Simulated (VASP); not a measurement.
Here is a VASP 6.6.1 calculation.

Contents of INCAR:

```
PREC     = Accurate       # precision mode
ENCUT    = 520            # plane-wave cutoff, eV
EDIFF    = 1E-6           # SCF threshold, eV
ISMEAR   = 1              # smearing method
SIGMA    = 0.1            # smearing width, eV
LREAL    = False          # projectors in reciprocal space
LASPH    = True           # aspherical terms in the spheres
NELM     = 120            # most SCF steps
ALGO     = Normal         # electronic algorithm
ISIF     = 2              # what is computed and relaxed
LWAVE    = False          # write WAVECAR
LCHARG   = True           # write CHGCAR
GGA      = CA             # functional
LELF     = True           # ELF
LVHAR    = True         
NBANDS   = 96             # bands
GGA_COMPAT= False        
NELMDL   = -8
```

KPOINTS

```
regular mesh
0
Gamma
  6 6 1
```

The input POSCAR:

```
Cu
1.0
    4.9862937880      0.0000000000      0.0000000000
    0.0000000000      4.9862937880      0.0000000000
    0.0000000000      0.0000000000     18.0056637285
Cu
15
Direct
    0.0000000000      0.0000000000      0.0000000000
   -0.0037350607      0.0037350607      0.1949119715
    0.0000000000      0.5000000000      0.0000000000
   -0.0037350607      0.4962649393      0.1949119715
    0.5000000000      0.0000000000      0.0000000000
    0.5037350607      0.0037350607      0.1949119715
    0.5000000000      0.5000000000      0.0000000000
    0.5037350607      0.4962649393      0.1949119715
    0.2500000000      0.2500000000      0.0972702789
    0.2500000000      0.2500000000      0.2857335639
    0.2500000000      0.7500000000      0.0972702789
    0.2500000000      0.7500000000      0.2849531454
    0.7500000000      0.2500000000      0.0972702789
    0.7500000000      0.7500000000      0.0972702789
    0.7500000000      0.7500000000      0.2857335639
```

Potentials or basis: VASP PAW LDA potentials, release 64 (Cu).

Run with:

```bash
$ cat potpaw_LDA.64/Cu/POTCAR > POTCAR
$ mpirun -np 1 vasp_std > vasp.out
```

Q: What does it give for the band gap on the k mesh?

A: Zero (an odd number of electrons rules out a gap without spin polarisation).

Q: Estimate the largest force.

A: 0.289 eV/Å.

Forces on the atoms (eV/Å):
```
Cu   0.001 -0.001  0.221
Cu  -0.004  0.004 -0.003
Cu   0.001  0.001  0.221
Cu  -0.004 -0.004 -0.003
Cu  -0.001 -0.001  0.221
Cu   0.004  0.004 -0.003
Cu  -0.001  0.001  0.221
Cu   0.004 -0.004 -0.003
Cu   0.000  0.000 -0.223
Cu   0.000  0.000  0.052
Cu   0.000  0.000 -0.275
Cu   0.000  0.000  0.036
Cu   0.000  0.000 -0.289
Cu   0.000  0.000 -0.223
Cu   0.000  0.000  0.052
```

Caveat: there is no dipole correction, which matters where the two faces differ.

Run time: the LDA single point behind this (15 atoms in its input) took 29 min on one MPI rank of virtual AMD Turin. The host was shared with other jobs, which can slow a run.
